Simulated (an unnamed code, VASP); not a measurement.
# Li in VASP and in the unnamed code

File INCAR:

```
SYSTEM = Li
  ALGO = Normal
  DIPOL = 0.5 0.5 0.500
  EDIFF = 1E-7
  ENCUT = 520
  GGA = PS
  IDIPOL = 3
  ISIF = 2
  ISMEAR = -1
  LASPH = .TRUE.
  LCHARG = .FALSE.
  LDIPOL = .TRUE.
  LREAL = .FALSE.
  LWAVE = .FALSE.
  NBANDS = 18
  NELM = 100
  PREC = Accurate
  SIGMA = 0.08
```

The input KPOINTS:

```
k-points
0
G
  8 8 1
  0 0 0
```

The input POSCAR:

```
Li
1.0
    4.8503675482      0.0000000000      0.0000000000
   -2.4251837741      4.2005415145      0.0000000000
    0.0000000000      0.0000000000     24.9504000000
Li
6
Direct
    0.1666666665      0.3333333335      0.4007954651
    0.5000000005      0.9999999995      0.4404772790
    0.8333333335      0.6666666665      0.4801590929
    0.1666666665      0.3333333335      0.5198409068
    0.5000000005      0.9999999995      0.5595227210
    0.8333333335      0.6666666665      0.5992045349
```

Input for the unnamed code:

```yaml
crystal:
  lattice:
    - [4.8503675482, 0.0, 0.0]
    - [-2.4251837741, 4.2005415145, 0.0]
    - [0.0, 0.0, 24.9504]
  atoms:
    - { symbol: Li, position: [0.1666666665, 0.3333333335, 0.4007954651] }
    - { symbol: Li, position: [0.5000000005, 0.9999999995, 0.440477279] }
    - { symbol: Li, position: [0.8333333335, 0.6666666665, 0.4801590929] }
    - { symbol: Li, position: [0.1666666665, 0.3333333335, 0.5198409068] }
    - { symbol: Li, position: [0.5000000005, 0.9999999995, 0.559522721] }
    - { symbol: Li, position: [0.8333333335, 0.6666666665, 0.5992045349] }
kpoints:
  mp_grid: { grid: [8, 8, 1] }
scf:
  occupations: { method: fermi_dirac, width: 0.08 }
hamiltonian:
  xc: pbesol
  pseudopotentials: { kind: paw }
output:
  forces: true
  stress: true
  eigenvalues: true
  populations: true
efield:
  axis: 3
  amplitude: 0
  dipole_correction: true
```

Alike in both runs: task single point; functional PBEsol; k mesh 8 × 8 × 1; occupations fermi-dirac, width 0.08 eV; no spin polarisation.

```csv
,VASP,unnamed code
version,VASP 6.6.1,unnamed code
potentials or method,"VASP PAW PBE potentials, release 64 (Li_sv)","PAW with the unnamed code's default frozen-core files, scalar-relativistic"
plane-wave cutoff (eV),520,420
valence electrons in the cell,18,18
```

```tsv
	VASP	unnamed code	unnamed code less VASP
rms of the force components (eV/Å)	0.062	0.062	+0.0004
```

VASP's potentials were made for PBE, not for PBEsol. Atom by atom the forces differ by 0.002 eV/Å (rms over components).

Noted on VASP's run: the cutoff is under 1.25 times that of the potentials, so the pressure is a little rough.

Time and hardware:

|  | VASP | unnamed code |
| --- | --- | --- |
| wall time | not given | 9.3 s |
| run on | 1 core | 2 threads |
| processor | Intel Xeon 8259CL | Arm Neoverse N1 |
| launch command | `mpirun -np 1 vasp_std > vasp.out` | `dft run input.yaml --threads 2 --pin off --max-ram 4096MiB --backend cpu --events-out ev --progress --plain --runs-dir out` |

Each time is that of a single run on a host shared with other jobs, which can slow it. A run may also have computed things that aren't shown. The unnamed code was a development build. These times show the scale of the cost.
